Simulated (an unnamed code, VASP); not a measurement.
# HfC5 in VASP and in the unnamed code

```
CELL_PARAMETERS angstrom
-2.44091 2.95250 3.39764
2.44091 -2.95250 3.39764
2.44091 2.95250 -3.39764
ATOMIC_POSITIONS crystal
Hf 0.50000 0.50000 0.00000
C 0.50000 0.84170 0.34170
C 0.50000 0.15830 0.65830
C 0.72737 0.22737 0.50000
C 0.27263 0.77263 0.50000
C 0.00000 0.50000 0.50000
```

Alike in both runs: task relaxation of cell and atoms; functional PBE; k mesh 4 × 4 × 4; occupations gaussian, width 0.1 eV; no spin polarisation.

```csv
,VASP,unnamed code
version,VASP 6.6.1,unnamed code
potentials or method,"VASP PAW PBE potentials, release 64 (Hf_pv, C)","scalar-relativistic, plane waves, PAW"
plane-wave cutoff (eV),600,420
valence electrons in the cell,30,46
```

|  | VASP | unnamed code | unnamed code less VASP |
| --- | --- | --- | --- |
| gap on the k mesh at the Fermi level, each at its own relaxed structure (eV) | none | none | - |
| relaxed volume (Å³/atom) | 11.80 | 13.68 | +1.880 |
| relaxed length of the cell vector where the two differ most in proportion (Å) | 4.673 | 4.854 | +0.1804 |

A gap of «none» marks a metal or a gap that the smearing closes. One of these differences is far larger than is usual between the two programs; its cause wasn't traced. VASP's potentials hold 30 valence electrons a cell and the unnamed code's 46, so a difference there can come from the potentials and not from the codes.

The k mesh is coarse, so the values compare programs but aren't converged. Spin-orbit coupling is off throughout. Noted on VASP's run: the volume moved by over 15 %.

Cost of the runs:

|  | VASP | unnamed code |
| --- | --- | --- |
| wall time | not given | 38 s |
| run on | 1 core | 1 thread |
| processor | AMD EPYC 9R45 (Zen 5) | Intel Xeon Platinum 8488C (Sapphire Rapids) |
| launch command | `mpirun -np 1 vasp_std > vasp.out` | `dft run input.yaml --threads 1 --pin off --max-ram 2560MiB --backend cpu --events-out ev --progress --plain --runs-dir out` |

Each time is that of a single run on a host shared with other jobs, which can slow it. The unnamed code's time covers its whole relaxation, of 15 steps. The unnamed code was a development build. These times show the scale of the cost.
